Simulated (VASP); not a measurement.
Wanted: the native input for a VASP 6.6.1 run.

```
Task                   : relaxation of cell and atoms
Functional             : PBE
Potentials or basis    : VASP PAW PBE potentials, release 64 (Sc_sv, Ge_d, Te)
Cutoff                 : 600 eV
k mesh                 : 4 × 4 × 2
Occupations            : gaussian, width 0.1 eV
Spin                   : no spin polarisation
Dipole correction      : no
Further INCAR settings : ALGO = Normal; EDIFF = 1e-06; IBRION = 2; EDIFFG = -0.04; NSW = 90; ISIF = 3
```

The structure of Sc2GeTe2 lies in POSCAR:

```
Sc2GeTe2
1.0
    4.1446208000      0.0000000000      0.0000000000
    0.0000000000      4.1446208000      0.0000000000
    0.0000000000      0.0000000000      8.0853442600
Sc Ge Te
2 1 2
Direct
    0.0000000000      0.0000000000      0.1725645900
    0.0000000000      0.0000000000      0.8274354100
    0.0000000000      0.0000000000      0.5000000000
    0.0000000000      0.5000000000      0.0000000000
    0.5000000000      0.0000000000      0.0000000000
```

The cell was generated, and may not be a known phase.

These files were run (other wordings do the same):

INCAR

```
SYSTEM = Sc2GeTe2
  ALGO = Normal
  EDIFF = 1E-6
  EDIFFG = -0.04
  ENCUT = 600
  GGA = PE
  IBRION = 2
  ISIF = 3
  ISMEAR = 0
  LASPH = .TRUE.
  LCHARG = .FALSE.
  LREAL = .FALSE.
  LWAVE = .FALSE.
  NELM = 60
  NSW = 90
  PREC = Accurate
  SIGMA = 0.1
```

KPOINTS

```
k-points
0
G
  4 4 2
  0 0 0
```

Potentials or basis: VASP PAW PBE potentials, release 64 (Sc_sv, Ge_d, Te).

Command:

```sh
$ cat potpaw_PBE.64/Sc_sv/POTCAR potpaw_PBE.64/Ge_d/POTCAR potpaw_PBE.64/Te/POTCAR > POTCAR
$ mpirun -np 1 vasp_std > vasp.out
```

It gave:

The relaxed volume is 42.22 Å³/atom and the relaxed cell is a = 5.035 Å, b = 5.035 Å, c = 8.327 Å, α = 90.00°, β = 90.00°, γ = 90.00°. The space group after relaxing (to 0.1 Å) is P4/mmm (No. 123) and the energy gained by relaxing is 1095.5 meV/atom. The ionic steps are 14. The pressure after relaxing is 0.0 GPa and the largest force after relaxing is 0.032 eV/Å. The band gap on the k mesh is zero (bands 24 and 25 overlap by 0.23 eV).

Caveat: the k points lie up to 0.38 Å⁻¹ apart in the final cell; the volume moved by over 15 % at a fixed basis, so the end points are rough; spin-orbit coupling is left out, which moves the levels of the heavy elements.

Wall time 8.6 min on 1 thread of Intel(R) Xeon(R) Platinum 8488C (Sapphire Rapids), with other jobs on the host, peak memory 0.34 GiB.
